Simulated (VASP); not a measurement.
# Al2W3 (P-3m1) in VASP: relaxation of cell and atoms with PBE

Aim: the relaxation of cell and atoms of Al2W3 with PBE.

Program: VASP 6.6.1. These are calculated values, not measurements. Logs are shortened: lines on timing, memory, paths and dates and some standing lists are left out, and cuts for length are marked.

### 1 The cell of the first run

Symmetry: P-3m1, No. 164, trigonal system. Conventional cell: a = 4.179 Å, b = 4.179 Å, c = 5.046 Å, α = 90.00°, β = 90.00°, γ = 120.00°. Al (site symmetry 3m) has 8 W at 2.46 to 2.69 Å and 3 Al at 2.79 Å within 3.2 Å. W (site symmetry -3m) has 6 Al at 2.51 Å and 6 W at 3.07 Å within 3.3 Å. W (site symmetry 3m) has 5 Al at 2.46 to 2.69 Å and 6 W at 2.72 to 3.07 Å within 3.2 Å.

The cell was generated, and may not be a known phase.

### 2 Relaxation of cell and atoms, PBE

Contents of INCAR:

```
PREC     = Accurate       # precision mode
ENCUT    = 500            # plane-wave cutoff, eV
EDIFF    = 1E-7           # SCF threshold, eV
ISMEAR   = 0              # smearing method
SIGMA    = 0.2            # smearing width, eV
LREAL    = False          # projectors in reciprocal space
LASPH    = True           # aspherical terms in the spheres
NELM     = 120            # most SCF steps
ALGO     = Normal         # electronic algorithm
ISIF     = 3              # what is computed and relaxed
LWAVE    = False          # write WAVECAR
LCHARG   = False          # write CHGCAR
GGA      = PE             # functional
IBRION   = 2              # ionic algorithm
NSW      = 36             # ionic steps
EDIFFG   = -0.08          # ionic threshold
GGA_COMPAT= False        
NELMIN   = 4
```

Contents of KPOINTS:

```
regular mesh
0
Gamma
  5 5 3
```

Contents of POSCAR:

```
Al2W3
1.0
    4.1791487000      0.0000000000      0.0000000000
   -2.0895743500      3.6192489400      0.0000000000
    0.0000000000      0.0000000000      5.0459348100
Al W
2 3
Direct
    0.3333333300      0.6666666700      0.1380000000
    0.6666666700      0.3333333300      0.8620000000
    0.0000000000      0.0000000000      0.0000000000
    0.3333333300      0.6666666700      0.6250000000
    0.6666666700      0.3333333300      0.3750000000
```

Potentials or basis: VASP PAW PBE potentials, release 64 (Al, W_sv).

Run with:

```
$ cat potpaw_PBE.64/Al/POTCAR potpaw_PBE.64/W_sv/POTCAR > POTCAR
$ mpirun -np 1 vasp_std > vasp.out
```

OUTCAR:

```text
PREC = Accurate
   ENCUT = 500
   EDIFF = 1E-7
   ISMEAR = 0
   LREAL = False
   LASPH = True
   NELM = 120
   ISIF = 3
   GGA = PE
   IBRION = 2
   NSW = 36
   EDIFFG = -0.08
   NELMIN = 4

 ion  position               nearest neighbor table
   1  0.333  0.667  0.138-   4 2.46   3 2.51   3 2.51   3 2.51   4 2.59   5 2.69   5 2.69   5 2.69
                             2 2.79   2 2.79   2 2.79
   2  0.667  0.333  0.862-   5 2.46   3 2.51   3 2.51   3 2.51   5 2.59   4 2.69   4 2.69   4 2.69
                             1 2.79   1 2.79   1 2.79
   3  0.000  0.000  0.000-   1 2.51   2 2.51   1 2.51   2 2.51   2 2.51   1 2.51   4 3.07   5 3.07
                             5 3.07   4 3.07   5 3.07   4 3.07
   4  0.333  0.667  0.625-   1 2.46   1 2.59   2 2.69   2 2.69   2 2.69   5 2.72   5 2.72   5 2.72
                             3 3.07   3 3.07   3 3.07
   5  0.667  0.333  0.375-   2 2.46   2 2.59   1 2.69   1 2.69   1 2.69   4 2.72   4 2.72   4 2.72
                             3 3.07   3 3.07   3 3.07

  LATTYP: Found a hexagonal cell.
 ALAT       =     4.1791487000
 C/A-ratio  =     1.2074073387

  Lattice vectors:

 A1 = (   4.1791487000,   0.0000000000,   0.0000000000)
 A2 = (  -2.0895743500,   3.6192489400,   0.0000000000)
 A3 = (   0.0000000000,   0.0000000000,   5.0459348100)

Analysis of symmetry for initial positions (statically):
=====================================================================
 Subroutine PRICEL returns:
 Original cell was already a primitive cell.

 Routine SETGRP: Setting up the symmetry group for a
 hexagonal supercell.

 Subroutine GETGRP returns: Found 12 space group operations
 (whereof 12 operations were pure point group operations)
 out of a pool of 24 trial point group operations.

The static configuration has the point symmetry D_3d.

Analysis of symmetry for dynamics (positions and initial velocities):
=====================================================================
 Subroutine PRICEL returns:
 Original cell was already a primitive cell.

 Routine SETGRP: Setting up the symmetry group for a
 hexagonal supercell.

 Subroutine GETGRP returns: Found 12 space group operations
 (whereof 12 operations were pure point group operations)
 out of a pool of 24 trial point group operations.

The dynamic configuration has the point symmetry D_3d.

 Subroutine INISYM returns: Found 12 space group operations
 (whereof 12 operations are pure point group operations),
 and found     1 'primitive' translations

----------------------------------------------------------------------------------------

                                     Primitive cell

  volume of cell :      76.3217

  direct lattice vectors                    reciprocal lattice vectors
     4.179148700  0.000000000  0.000000000     0.239283182  0.138150210  0.000000000
    -2.089574350  3.619248940  0.000000000     0.000000000  0.276300419  0.000000000
     0.000000000  0.000000000  5.045934810     0.000000000  0.000000000  0.198179334

  length of vectors
     4.179148700  4.179148700  5.045934810     0.276300419  0.276300419  0.198179334

  position of ions in fractional coordinates (direct lattice)
     0.333333330  0.666666670  0.138000000
     0.666666670  0.333333330  0.862000000
     0.000000000  0.000000000  0.000000000
     0.333333330  0.666666670  0.625000000
     0.666666670  0.333333330  0.375000000

  ion indices of the primitive-cell ions
   primitive index   ion index
                 1           1
                 2           2
                 3           3
                 4           4
                 5           5

----------------------------------------------------------------------------------------

 KPOINTS: regular mesh

Automatic generation of k-mesh.
 Grid dimensions read from file:
 generate k-points for:    5    5    3

 Generating k-lattice:

  Cartesian coordinates                     Fractional coordinates (reciprocal lattice)
     0.047856636  0.027630042  0.000000000     0.200000000  0.000000000  0.000000000
     0.000000000  0.055260084  0.000000000     0.000000000  0.200000000  0.000000000
     0.000000000  0.000000000  0.066059778     0.000000000  0.000000000  0.333333333

  Length of vectors
     0.055260084  0.055260084  0.066059778

  Shift w.r.t. Gamma in fractional coordinates (k-lattice)
     0.000000000  0.000000000  0.000000000

 Subroutine IBZKPT returns following result:
 ===========================================

 Found     12 irreducible k-points:

 Following reciprocal coordinates:
            Coordinates               Weight
  0.000000  0.000000  0.000000      1.000000
  0.200000  0.000000  0.000000      6.000000
  0.400000  0.000000  0.000000      6.000000
  0.200000  0.200000  0.000000      6.000000
  0.400000  0.200000  0.000000      6.000000
  0.000000  0.000000  0.333333      2.000000
  0.200000  0.000000  0.333333      6.000000
  0.000000  0.200000  0.333333      6.000000
  0.400000  0.000000  0.333333      6.000000
  0.000000  0.400000  0.333333      6.000000
  0.200000  0.200000  0.333333     12.000000
  0.400000  0.200000  0.333333     12.000000
   k-points           NKPTS =     12   k-points in BZ     NKDIM =     12   number of bands    NBANDS=     28
   number of dos      NEDOS =    301   number of ions     NIONS =      5
   total plane-waves  NPLWV =  36000
   dimension x,y,z NGX =    30 NGY =   30 NGZ =   40
   dimension x,y,z NGXF=    60 NGYF=   60 NGZF=   80
   ions per type =               2   3
   NGX,Y,Z   is equivalent  to a cutoff of  11.93, 11.93, 13.18 a.u.
   NGXF,Y,Z  is equivalent  to a cutoff of  23.87, 23.87, 26.36 a.u.
 SYSTEM =  unknown system
   PREC   = accura    normal or accurate (medium, high low for compatibility)
   ISTART =      0    job   : 0-new  1-cont  2-samecut
   ICHARG =      2    charge: 1-file 2-atom 10-const
   ISPIN  =      1    spin polarized calculation?
   LNONCOLLINEAR =      F non collinear calculations
   LSORBIT =      F    spin-orbit coupling
   LASPH  =      T    aspherical Exc in radial PAW
   ENCUT  =  500.0 eV  36.75 Ry    6.06 a.u.   7.62  7.62  9.20*2*pi/ulx,y,z
   NELM   =    120;   NELMIN=  4; NELMDL= -5     # of ELM steps
   EDIFF  = 0.1E-06   stopping-criterion for ELM
   LREAL  =      F    real-space projection
   EDIFFG = -.8E-01   stopping-criterion for IOM
   NSW    =     36    number of steps for IOM
   IBRION =      2    ionic relax: 0-MD 1-quasi-New 2-CG
   NFREE  =      1    steps in history (QN), initial steepest desc. (CG)
   ISIF   =      3    stress and relaxation
   ISYM   =      2    0-nonsym 1-usesym 2-fastsym
   POTIM  = 0.5000    time-step for ionic-motion
   TEBEG  =    0.0;   TEEND  =   0.0 temperature during run
   PSTRESS=    0.0 pullay stress
   NELECT =      48.0000    total number of electrons
   NUPDOWN=      -1.0000    fix difference up-down
   EMIN   =  10.00;   EMAX   =-10.00  energy-range for DOS
   EFERMI =   0.00;   METHOD = LEGACY
   ISMEAR =     0;   SIGMA  =   0.20  broadening in eV -4-tet -1-fermi 0-gaus
   EFERMI_NEDOS =   21; number of points for ismear=-14 and -15
   IALGO  =     38    algorithm
   IMIX   =      4    mixing-type and parameters
     AMIX     =   0.40;   BMIX     =  1.00
     AMIX_MAG =   1.60;   BMIX_MAG =  1.00
  volume/ion in A,a.u.               =      15.26       103.01
  Fermi-wavevector in a.u.,A,eV,Ry     =   1.402618  2.650563 26.767232  1.967336
  Thomas-Fermi vector in A             =   2.525361
   LORBIT       =      0    0 simple, 1 ext, 2 COOP (PROOUT), +10 PAW based schemes
   GGA     = PE    functional components
   LHFCALC =     F    Hartree Fock is set to
   AEXX    =    0.0000 exact exchange contribution
   IVDW    =     0    specifies the selected vdW correction
   LEPSILON=     F    determine dielectric tensor
   LRPA    =     F    only Hartree local field effects (RPA)
 conjugate gradient relaxation of ions
 non-spin polarized calculation
 Gauss-broadening in eV      SIGMA  =   0.20
  energy-cutoff  :      500.00
  volume of cell :       76.32
 maximum number of plane-waves:      1962
   NGX = 15   NGY = 15   NGZ = 19

--------------------------------------- Ionic step        1  -------------------------------------------

 number of electron      47.9999993 magnetization

 Free energy of the ion-electron system (eV)
  ---------------------------------------------------
  ext. energy  EPLUGINS =         0.00000000
  ---------------------------------------------------
  free energy    TOTEN  =       -42.06362800 eV

  energy without entropy =      -41.98954582  energy(sigma->0) =      -42.02658691

 E-fermi :  10.0127     XC(G=0): -12.4345

 val. band max:        9.9586070474   @ k =   0.4000   0.0000   0.0000
 cond. band min:      10.0166236857   @ k =   0.2000   0.2000   0.0000
 fundamental gap:      0.0580166382
 Fermi energy:        10.0126639079

 k-point     1 :       0.0000    0.0000    0.0000
  band No.  band energies     occupation
      1     -63.6763      2.00000
      2     -63.5790      2.00000
      3     -63.4850      2.00000
      4     -28.0934      2.00000
      5     -28.0934      2.00000
      6     -28.0266      2.00000
[... 20 lines left out ...]
     27      11.5119      0.00000
[... 440 lines left out ...]
 POSITION                                       TOTAL-FORCE (eV/Angst)
 -----------------------------------------------------------------------------------
     -0.00000      2.49408      0.71519         0.000000      0.000000      0.063923
      2.15994      1.24704      4.51949         0.000000      0.000000     -0.063923
      0.00000      0.00000      0.00000         0.000000      0.000000      0.000000
     -0.00000      2.49408      3.28421        -0.000000      0.000000     -0.006474
      2.15994      1.24704      1.95047         0.000000     -0.000000      0.006474
 -----------------------------------------------------------------------------------
    total drift:                                0.000000      0.000000      0.000000

  FREE ENERGIE OF THE ION-ELECTRON SYSTEM (eV)
  ---------------------------------------------------
  free  energy   TOTEN  =       -42.5552577641 eV

  energy  without entropy=      -42.4653695121  energy(sigma->0) =      -42.51031364

--------------------------------------- Ionic step        4  -------------------------------------------

 number of electron      48.0000005 magnetization

 Free energy of the ion-electron system (eV)
  ---------------------------------------------------
  ext. energy  EPLUGINS =         0.00000000
  ---------------------------------------------------
  free energy    TOTEN  =       -42.55686591 eV

  energy without entropy =      -42.46783488  energy(sigma->0) =      -42.51235039

 E-fermi :   8.8269     XC(G=0): -11.9486

 val. band max:        8.8242341880   @ k =   0.2000   0.2000   0.0000
 cond. band min:       8.8551276115   @ k =   0.2000   0.0000   0.3333
 fundamental gap:      0.0308934235
 Fermi energy:         8.8268718160

 k-point     1 :       0.0000    0.0000    0.0000
  band No.  band energies     occupation
      1     -65.0814      2.00000
      2     -65.0214      2.00000
      3     -64.8538      2.00000
      4     -29.3907      2.00000
      5     -29.3907      2.00000
      6     -29.3330      2.00000
[... 20 lines left out ...]
     27      10.0213      0.00000
[... 362 lines left out ...]
 POSITION                                       TOTAL-FORCE (eV/Angst)
 -----------------------------------------------------------------------------------
     -0.00000      2.48998      0.71418        -0.000000      0.000000      0.049738
      2.15638      1.24499      4.51096        -0.000000     -0.000000     -0.049738
      0.00000      0.00000      0.00000        -0.000000      0.000000      0.000000
     -0.00000      2.48998      3.27771        -0.000000      0.000000      0.015521
      2.15638      1.24499      1.94743         0.000000      0.000000     -0.015521
 -----------------------------------------------------------------------------------
    total drift:                               -0.000000      0.000000     -0.000000

  FREE ENERGIE OF THE ION-ELECTRON SYSTEM (eV)
  ---------------------------------------------------
  free  energy   TOTEN  =       -42.5568659095 eV

  energy  without entropy=      -42.4678348773  energy(sigma->0) =      -42.51235039

 reached required accuracy - stopping structural energy minimisation
```

It took 2.1 min on 1 thread of Intel Xeon 8481C, shared host; peak memory 0.2 GiB.

What came out:

```yaml
Free_energy: -42.5569 eV
Relaxed_volume: 16.83 Å³/atom
Relaxed_cell: a = 4.313 Å, b = 4.313 Å, c = 5.225 Å, α = 90.00°, β = 90.00°, γ = 120.00°
Space_group_after_relaxing_to_0.1_Å: P-3m1 (No. 164)
Energy_gained_by_relaxing: 98.6 meV/atom
Ionic_steps: 4
Pressure_after_relaxing: -0.1 GPa
Largest_force_after_relaxing: 0.050 eV/Å
Band_gap_on_the_k_mesh: zero (bands 24 and 25 overlap by 0.75 eV)
```

Forces on the atoms (eV/Å):
```
Al   0.000  0.000  0.050
Al   0.000  0.000 -0.050
W    0.000  0.000  0.000
W    0.000  0.000  0.016
W    0.000  0.000 -0.016
```

Stress tensor (GPa, compression positive):
```
-0.40  0.00  0.00
 0.00 -0.40  0.00
 0.00  0.00  0.39
```

Step by step:
| step | energy change (eV) | largest force (eV/Å) | pressure (GPa) | volume (Å³) |
| --- | --- | --- | --- | --- |
| 1 | 0.0000 | 0.6054 | 21.62 | 76.32 |
| 2 | 0.9776 | 0.4874 | -22.85 | 101.40 |
| 3 | -0.4916 | 0.0639 | -1.06 | 84.60 |
| 4 | -0.4932 | 0.0497 | -0.14 | 84.17 |

Final structure:
```
Al W
1.0
     4.31276    0.00000    0.00000
    -2.15638    3.73496    0.00000
     0.00000    0.00000    5.22514
Al W
2 3
Direct
  0.33333 0.66667 0.13668
  0.66667 0.33333 0.86332
  0.00000 0.00000 0.00000
  0.33333 0.66667 0.62730
  0.66667 0.33333 0.37270
```

Caveat: the k points lie up to 0.40 Å⁻¹ apart in the final cell, too coarse for converged energies and pressures of a metal; spin-orbit coupling is left out, which moves the levels of the heavy elements; the relaxation stopped at a loose force limit of 0.08 eV/Å, so its end isn't a converged minimum.

The gap in the log of VASP goes by the Fermi energy; the results here count the filled bands.